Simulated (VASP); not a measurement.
Wanted: the native input for a VASP 6.6.1 run.

```
Task                   : single point
Functional             : LDA
Potentials or basis    : VASP PAW LDA potentials, release 64 (Mg, O)
Cutoff                 : 600 eV
k mesh                 : 9 × 9 × 9
Occupations            : gaussian, width 0.1 eV
Spin                   : no spin polarisation
Dipole correction      : no
Further INCAR settings : ALGO = Normal; EDIFF = 1e-06; NBANDS = 14
```

The structure of MgO2 lies in POSCAR:

```
MgO2
1.0
    1.5600659894      0.9007045189      3.4276823184
   -1.5600659894      0.9007045189      3.4276823184
    0.0000000000     -1.8014090378      3.4276823184
Mg O
1 2
Direct
    0.0000000000      0.0000000000      0.0000000000
    0.4294346444      0.4294346444      0.4294346444
    0.5705653556      0.5705653556      0.5705653556
```

One way to write it, as run:

INCAR

```
SYSTEM = MgO2
PREC = Accurate ; ENCUT = 600
EDIFF = 1E-6 ; ISMEAR = 0
SIGMA = 0.1 ; LREAL = .False.
LASPH = .True. ; NELM = 120
ALGO = Normal ; ISIF = 2
LWAVE = .False. ; LCHARG = .False.
NBANDS = 14 ; GGA_COMPAT = .False.
```

KPOINTS

```
regular mesh
0
Gamma
  9 9 9
  0 0 0
```

Potentials or basis: VASP PAW LDA potentials, release 64 (Mg, O).

Run with:

```console
$ cat potpaw_LDA.64/Mg/POTCAR potpaw_LDA.64/O/POTCAR > POTCAR
$ mpirun -np 1 vasp_std > vasp.out
```

It gave:

```json
{
 "Pressure": "-1.3 GPa",
 "Largest force": "0.344 eV/Å",
 "Band gap on the k mesh": "2.68 eV"
}
```

Run time: 33 s on 1 thread of Intel(R) Xeon(R) Processor (Emerald Rapids), on a shared host, peak memory 0.18 GiB.
